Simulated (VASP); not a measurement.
Runs of VASP 6.6.1 on Sn. The structure is that of space group Im-3m (No. 229), or close to it. The cells are those of the table. This isn't the form of Sn at room conditions, which is tetragonal (white tin).

```tsv
task	cell	gap on the mesh (eV)	pressure (GPa)
relaxation of cell and atoms	relaxed to 5 GPa from a = 3.282 Å, angles 109.5°, 1 atom	none	5.0
single point	a = 2.998 Å, angles 109.5°, 1 atom	none	(a)
single point	a = 3.077 Å, angles 109.5°, 1 atom	none	10.1
relaxation of cell and atoms	relaxed from a = 3.282 Å, angles 109.5°, 1 atom	none	0.0
single point	a = 3.207 Å, angles 109.5°, 1 atom	none	0.0
```

Alike in all rows: level LDA; potentials or basis VASP PAW LDA potentials, release 64 (Sn_d); no spin polarisation; k mesh 12 × 12 × 12; cutoff (eV) 500; smearing fermi-dirac 0.1 eV.

Task: Estimate the missing entries.

Result: (a) 20.2.

Caveats: spin-orbit coupling is left out, which moves the levels of the heavy elements; the cell stands under pressure (at least some runs); the cell is relaxed towards a set pressure, so the run minimises the enthalpy, not the energy (at least some runs).

A k mesh can miss the band edges, and the runs leave out spin-orbit coupling on Sn.

A gap of «none» marks levels without a gap at the run's occupations.

Wall time of the runs: LDA single point (3 runs), 7.7 to 12 s each; LDA cell relaxation (2 runs), 18 to 49 s each. They ran on one MPI rank of Intel Xeon (Emerald Rapids) or Intel Xeon 8481C. Launch command: `mpirun -np 1 vasp_std > vasp.out`. Each time covers all that its run computed. The hosts were shared with other jobs, which can slow a run.
